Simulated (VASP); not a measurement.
Input of a VASP 6.6.1 run:

Contents of INCAR:

```
SYSTEM = FeSi2
  ALGO = Fast
  EDIFF = 1E-8
  ENCUT = 600
  GGA = CA
  IBRION = 6
  ISIF = 3
  ISMEAR = -1
  KPAR = 4
  LASPH = .TRUE.
  LCHARG = .TRUE.
  LREAL = .FALSE.
  LWAVE = .FALSE.
  NBANDS = 15
  NELM = 100
  NFREE = 2
  NSW = 1
  POTIM = 0.015
  PREC = Accurate
  SIGMA = 0.15
```

File KPOINTS:

```
k-points
0
G
  16 16 8
  0 0 0
```

Contents of POSCAR:

```
FeSi2
1.0
    2.6164683295      0.0000000000      0.0000000000
    0.0000000000      2.6164683295      0.0000000000
    0.0000000000      0.0000000000      5.0119819540
Fe Si
1 2
Direct
    0.0000000000      0.0000000000      0.0000000000
    0.5000000000      0.5000000000      0.2725877863
    0.5000000000      0.5000000000      0.7274122137
```

Potentials or basis: VASP PAW LDA potentials, release 64 (Fe, Si).

The run is started by

```sh
$ cat potpaw_LDA.64/Fe/POTCAR potpaw_LDA.64/Si/POTCAR > POTCAR
$ mpirun -np 4 vasp_std > vasp.out
```

Task: Predict the Voigt bulk modulus.

Result: 254 GPa.

Task: What does it give for the highest phonon frequency at Γ?

Result: 600 cm⁻¹.

Elastic tensor in Voigt notation (GPa, in the Cartesian axes of the cell as first typed):
```
448 111 145   0   0   0
111 448 145   0   0   0
145 145 584   0   0   0
  0   0   0 118   0   0
  0   0   0   0 118   0
  0   0   0   0   0 148
```

Pressure term: the cell is under a pressure of 10.7 GPa, the mean of the first three numbers on the first "in kB" line of OUTCAR. VASP's IBRION = 6 tables leave the pressure out of the nine constants of the upper-left block (C11, C12, …, C33). This is a convention, and it matters only for a stressed cell: the moduli and the test of stability need the slopes of stress against strain, which include it. So 10.7 GPa was added to those nine, and the others, such as C44, are unchanged. That makes C11 448 GPa in place of 437, and the Voigt bulk modulus 254 GPa in place of 243.

Caveat: the cell is under stress, which shifts elastic constants; the run has no spin polarisation. Spin polarisation is off, so any magnetic state and its effect on volume and gap are missing.

Cost: the LDA elastic-constant run behind this (3 atoms in its input) needed 20 min (wall time) on 4 MPI ranks of virtual AMD Turin. The host was shared, so the time is rough.
